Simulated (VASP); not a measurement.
# HgTe (P1) in VASP: single point with PBE

Aim: the single point of HgTe with PBE.

All numbers are computed with VASP 6.6.1; they aren't measurements. Logs are shortened: lines on timing, memory, paths and dates and some standing lists are left out, and cuts for length are marked.

## 1. The cell of the first run

The typed cell holds 2 atoms: a = 4.702 Å, b = 4.702 Å, c = 4.702 Å, α = 60.00°, β = 60.00°, γ = 60.00°.

## 2. Single point, PBE (atoms moved at random)

Contents of INCAR:

```
  PREC = Accurate
  ENCUT = 520
  EDIFF = 1E-7
  ISMEAR = 0
  SIGMA = 0.15
  LREAL = F
  LASPH = T
  NELM = 80
  ALGO = Normal
  ISIF = 2
  LWAVE = F
  LCHARG = F
  GGA = PE
  NBANDS = 16
```

Contents of KPOINTS:

```
regular mesh
0
Gamma
  10 10 10
```

Contents of POSCAR:

```
HgTe
1.0
    0.0000000000      3.3247980836      3.3247980836
    3.3247980836      0.0000000000      3.3247980836
    3.3247980836      3.3247980836      0.0000000000
Hg Te
1 1
Direct
   -0.0548617595     -0.0730802194      0.0260018647
    0.8048617595      0.8230802194      0.7239981353
```

Potentials or basis: VASP PAW PBE potentials, release 64 (Hg, Te).

Command:

```sh
cat potpaw_PBE.64/Hg/POTCAR potpaw_PBE.64/Te/POTCAR > POTCAR
mpirun -np 1 vasp_std > vasp.out
```

OUTCAR:

```text
PREC = Accurate
   ENCUT = 520
   EDIFF = 1E-7
   ISMEAR = 0
   LREAL = F
   LASPH = T
   NELM = 80
   ISIF = 2
   GGA = PE

 ion  position               nearest neighbor table
   1  0.945  0.927  0.026-   2 2.15   2 2.83   2 3.40   2 3.52
   2  0.805  0.823  0.724-   1 2.15   1 2.83   1 3.40   1 3.52

  LATTYP: Found a face centered cubic cell.
 ALAT       =     6.6495961672

  Lattice vectors:

 A1 = (   0.0000000000,   3.3247980836,   3.3247980836)
 A2 = (   3.3247980836,   0.0000000000,   3.3247980836)
 A3 = (   3.3247980836,   3.3247980836,   0.0000000000)

Analysis of symmetry for initial positions (statically):
=====================================================================
 Subroutine PRICEL returns:
 Original cell was already a primitive cell.

 Routine SETGRP: Setting up the symmetry group for a
 face centered cubic supercell.

 Subroutine GETGRP returns: Found  1 space group operations
 (whereof  1 operations were pure point group operations)
 out of a pool of 48 trial point group operations.

The static configuration has the point symmetry C_1 .

Analysis of symmetry for dynamics (positions and initial velocities):
=====================================================================
 Subroutine PRICEL returns:
 Original cell was already a primitive cell.

 Routine SETGRP: Setting up the symmetry group for a
 face centered cubic supercell.

 Subroutine GETGRP returns: Found  1 space group operations
 (whereof  1 operations were pure point group operations)
 out of a pool of 48 trial point group operations.

The dynamic configuration has the point symmetry C_1 .

 Subroutine INISYM returns: Found  1 space group operations
 (whereof  1 operations are pure point group operations),
 and found     1 'primitive' translations

----------------------------------------------------------------------------------------

                                     Primitive cell

  volume of cell :      73.5065

  direct lattice vectors                    reciprocal lattice vectors
     0.000000000  3.324798084  3.324798084    -0.150385072  0.150385072  0.150385072
     3.324798084  0.000000000  3.324798084     0.150385072 -0.150385072  0.150385072
     3.324798084  3.324798084  0.000000000     0.150385072  0.150385072 -0.150385072

  length of vectors
     4.701974542  4.701974542  4.701974542     0.260474586  0.260474586  0.260474586

  position of ions in fractional coordinates (direct lattice)
     0.945138241  0.926919781  0.026001865
     0.804861759  0.823080219  0.723998135

[... 76 lines left out ...]
   EDIFF  = 0.1E-06   stopping-criterion for ELM
   LREAL  =      F    real-space projection
   EDIFFG = 0.1E-05   stopping-criterion for IOM
   NSW    =      0    number of steps for IOM
   IBRION =     -1    ionic relax: 0-MD 1-quasi-New 2-CG
   NFREE  =      0    steps in history (QN), initial steepest desc. (CG)
   ISIF   =      2    stress and relaxation
   ISYM   =      2    0-nonsym 1-usesym 2-fastsym
   POTIM  = 0.5000    time-step for ionic-motion
   TEBEG  =    0.0;   TEEND  =   0.0 temperature during run
   PSTRESS=    0.0 pullay stress
   NELECT =      18.0000    total number of electrons
   NUPDOWN=      -1.0000    fix difference up-down
   EMIN   =  10.00;   EMAX   =-10.00  energy-range for DOS
   EFERMI =   0.00;   METHOD = LEGACY
   ISMEAR =     0;   SIGMA  =   0.15  broadening in eV -4-tet -1-fermi 0-gaus
   EFERMI_NEDOS =   21; number of points for ismear=-14 and -15
   IALGO  =     38    algorithm
   IMIX   =      4    mixing-type and parameters
     AMIX     =   0.40;   BMIX     =  1.00
     AMIX_MAG =   1.60;   BMIX_MAG =  1.00
  volume/ion in A,a.u.               =      36.75       248.02
  Fermi-wavevector in a.u.,A,eV,Ry     =   1.024213  1.935482 14.272686  1.049013
  Thomas-Fermi vector in A             =   2.157988
   LORBIT       =      0    0 simple, 1 ext, 2 COOP (PROOUT), +10 PAW based schemes
   GGA     = PE    functional components
   LHFCALC =     F    Hartree Fock is set to
   AEXX    =    0.0000 exact exchange contribution
   IVDW    =     0    specifies the selected vdW correction
   LEPSILON=     F    determine dielectric tensor
   LRPA    =     F    only Hartree local field effects (RPA)
 non-spin polarized calculation
 Gauss-broadening in eV      SIGMA  =   0.15
  energy-cutoff  :      520.00
  volume of cell :       73.51
 maximum number of plane-waves:      2006
   NGX = 17   NGY = 17   NGZ = 17

 number of electron      18.0000000 magnetization

 Free energy of the ion-electron system (eV)
  ---------------------------------------------------
  ext. energy  EPLUGINS =         0.00000000
  ---------------------------------------------------
  free energy    TOTEN  =        -0.90569046 eV

  energy without entropy =       -0.90536634  energy(sigma->0) =       -0.90552840

 E-fermi :   2.5252     XC(G=0):  -8.3275

 val. band max:        2.3685307895   @ k =   0.1000   0.1000   0.4000
 cond. band min:       2.6357029736   @ k =   0.5000   0.5000   0.0000
 fundamental gap:      0.2671721842
 Fermi energy:         2.5251631488

 k-point     1 :       0.0000    0.0000    0.0000
  band No.  band energies     occupation
      1     -10.4682      2.00000
      2      -6.0702      2.00000
      3      -5.6532      2.00000
      4      -5.5230      2.00000
      5      -4.9050      2.00000
      6      -4.8264      2.00000
[... 433 lines left out ...]
      3      -5.6636      2.00000
      4      -5.4910      2.00000
      5      -4.8994      2.00000
      6      -4.8202      2.00000
[... 8 lines left out ...]
     15      10.3486      0.00000
     16      11.0093      0.00000

 [... further k-points ...]

------------------------ aborting loop because EDIFF is reached ----------------------------------------

  FORCE on cell =-STRESS in cart. coord.  units (eV):
  Direction    XX          YY          ZZ          XY          YZ          ZX
  --------------------------------------------------------------------------------------
  -------------------------------------------------------------------------------------
  Total        9.6768656     11.5765482      3.7703280     10.5506530      6.5954494      6.1266075
  in kB      210.9208281    252.3270697     82.1795756    229.9662485    143.7570506    133.5379849
  external PRESSURE =     181.8091578 kB  Pullay stress =       0.0000000 kB

 VOLUME and BASIS-vectors are now :
 -----------------------------------------------------------------------------
  energy-cutoff  :      520.00
  volume of cell :       73.51
      direct lattice vectors                 reciprocal lattice vectors
     0.000000000  3.324798084  3.324798084    -0.150385072  0.150385072  0.150385072
     3.324798084  0.000000000  3.324798084     0.150385072 -0.150385072  0.150385072
     3.324798084  3.324798084  0.000000000     0.150385072  0.150385072 -0.150385072

 POSITION                                       TOTAL-FORCE (eV/Angst)
 -----------------------------------------------------------------------------------
      3.16827      3.22884      6.22421         7.596739      8.309907      5.156708
      5.14372      5.08315      5.41258        -7.596739     -8.309907     -5.156708
 -----------------------------------------------------------------------------------
    total drift:                               -0.000291     -0.000225     -0.000540

  FREE ENERGIE OF THE ION-ELECTRON SYSTEM (eV)
  ---------------------------------------------------
  free  energy   TOTEN  =        -0.9056904618 eV

  energy  without entropy=       -0.9053663401  energy(sigma->0) =       -0.90552840
```

stdout:

```text
POSCAR found type information on POSCAR HgTe
 POSCAR found :  2 types and       2 ions
 scaLAPACK will be used
 LDA part: xc-table for (Slater+PW92), standard interpolation
 POSCAR, INCAR and KPOINTS ok, starting setup
 FFT: planning ... GRIDC
 FFT: planning ... GRID_SOFT
 FFT: planning ... GRID
 WAVECAR not read
 entering main loop
```

Wall time 6.5 min (1 thread of AMD EPYC 9R45 (Zen 5), shared host); peak memory 0.67 GiB.

Results:

| Property | Result |
| --- | --- |
| Free energy | -0.9057 eV |
| Pressure | 18.2 GPa |
| Largest force | 12.384 eV/Å |
| Band gap on the k mesh | 0.27 eV (least direct gap 0.80 eV) |

Forces on the atoms (eV/Å):
```
Hg   7.597  8.310  5.157
Te  -7.597 -8.310 -5.157
```

Stress tensor (GPa, compression positive):
```
21.09 23.00 13.35
23.00 25.23 14.38
13.35 14.38  8.22
```

Levels at points of the mesh, in eV from the valence-band top:
```csv
k point,band 5,band 6,band 7,band 8,band 9,band 10,band 11,band 12,band 13,band 14
"(0.00, 0.00, 0.00)",-7.27,-7.19,-1.87,-0.51,-0.32,0.48,4.10,5.01,5.80,6.66
"(0.50, 0.00, 0.00)",-7.18,-7.00,-4.04,-1.92,-0.58,0.58,3.75,6.12,6.66,7.40
"(0.00, 0.50, 0.00)",-7.17,-6.95,-3.74,-1.97,-0.59,0.48,3.62,5.96,6.51,7.47
"(0.00, 0.00, 0.50)",-7.19,-7.19,-5.37,-1.13,-0.01,1.47,3.67,6.34,6.62,7.94
"(0.50, 0.50, 0.50)",-7.24,-7.22,-5.84,-1.46,-0.54,2.18,4.49,6.32,7.32,7.97
"(0.50, 0.50, 0.00)",-7.17,-6.98,-4.38,-2.25,-1.82,0.27,3.76,7.44,7.78,10.25
"(0.00, 0.50, 0.50)",-7.22,-7.18,-5.26,-1.65,-1.19,1.49,2.58,7.39,8.73,9.46
"(0.50, 0.00, 0.50)",-7.20,-7.17,-5.30,-1.85,-1.00,1.66,2.42,7.52,8.59,9.42
```

Caveat: the cell differs from its parent crystal (atoms moved at random); the cell stands under pressure; spin-orbit coupling is left out, which moves the levels of the heavy elements; forces of over 1 eV/Å act on the atoms, so gaps and moduli don't describe the material at rest. A k mesh can miss the band edges.
